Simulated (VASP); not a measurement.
Crystal: MgGa2O2.

```
CELL_PARAMETERS angstrom
3.95356 0.00000 0.00000
-1.97678 3.42389 0.00000
0.00000 0.00000 6.43090
ATOMIC_POSITIONS crystal
Mg 0.00000 0.00000 0.00000
Ga 0.33333 0.66667 0.24600
Ga 0.66667 0.33333 0.75400
O 0.33333 0.66667 0.63150
O 0.66667 0.33333 0.36850
```

The cell was generated, and may not be a known phase.

```yaml
Program: VASP 6.6.1
Task: relaxation of cell and atoms
Functional: PBE
Potentials_or_basis: VASP PAW PBE potentials, release 64 (Mg, Ga_d, O)
Cutoff: 600 eV
k_mesh: 4 × 4 × 2
Occupations: gaussian, width 0.15 eV
Spin: no spin polarisation
```

At the start: pressure -12.3 GPa; volume 17.41 Å³/atom.

Q: How do energy, volume and symmetry change on relaxing?

A: Over 26 steps the energy falls by 709.1 meV/atom and the volume is 14.49 Å³/atom (-16.8 %); space group P-3m1 (No. 164, to 0.1 Å) before and after.

Step by step:
```
step  energy change (eV)  largest force (eV/Å)  pressure (GPa)  volume (Å³)
   1              0.0000                3.4823          -12.32        87.05
   2             -1.9057                2.6134           -1.80        71.25
   3             -2.0843                1.6645            8.14        65.52
   4             -2.5506                0.8919            7.81        67.69
   5             -2.5779                0.8570            8.32        68.37
   6             -2.8435                0.7499           -4.56        77.57
   7             -2.8523                0.7809           -2.95        76.03
   8             -3.0068                0.2981           -2.44        75.49
   9             -3.1133                0.6442           -1.26        74.59
  10             -3.2364                0.3637            1.58        72.37
  11             -3.2340                0.9652            6.15        69.96
  12             -3.2574                0.5776            3.64        71.21
  13             -3.3306                0.5309            1.05        72.68
  14             -3.3445                0.5773            0.03        73.45
  15             -3.3458                0.6005           -0.27        73.71
  16             -3.3740                0.3329           -1.13        73.65
  17             -3.3888                0.5673           -2.25        73.57
  18             -3.4039                0.5634           -1.76        73.00
  19             -3.4369                0.5445           -0.05        71.32
  20             -3.4332                0.4466            4.05        68.02
  21             -3.4475                0.5131            1.81        69.77
  22             -3.4738                0.3353            1.97        69.84
  23             -3.5161                0.2443            2.93        70.01
  24             -3.5424                0.1047           -0.54        72.30
  25             -3.5424                0.1037           -0.53        72.30
  26             -3.5456                0.0649           -0.47        72.46
```

Final structure:
```yaml
crystal:
  lattice:
    - [3.14661, 0.00000, 0.00000]
    - [-1.57331, 2.72504, 0.00000]
    - [0.00000, 0.00000, 8.45007]
  atoms:
    - { symbol: Mg, position: [0.00000, 0.00000, 0.00000] }
    - { symbol: Ga, position: [0.33333, 0.66667, 0.28361] }
    - { symbol: Ga, position: [0.66667, 0.33333, 0.71639] }
    - { symbol: O, position: [0.33333, 0.66667, 0.63158] }
    - { symbol: O, position: [0.66667, 0.33333, 0.36842] }
```

Caveat: the k points lie up to 0.58 Å⁻¹ apart in the final cell; the volume moved by over 15 % at a fixed basis, so the end points are rough; the relaxation stopped at a loose force limit of 0.08 eV/Å, so its end isn't a converged minimum.

Time and hardware: the PBE cell relaxation behind this (5 atoms in its input) took 5 min (wall time) on one MPI rank of Intel Xeon 8481C. Command: `mpirun -np 1 vasp_std > vasp.out`. The host was shared with other jobs.
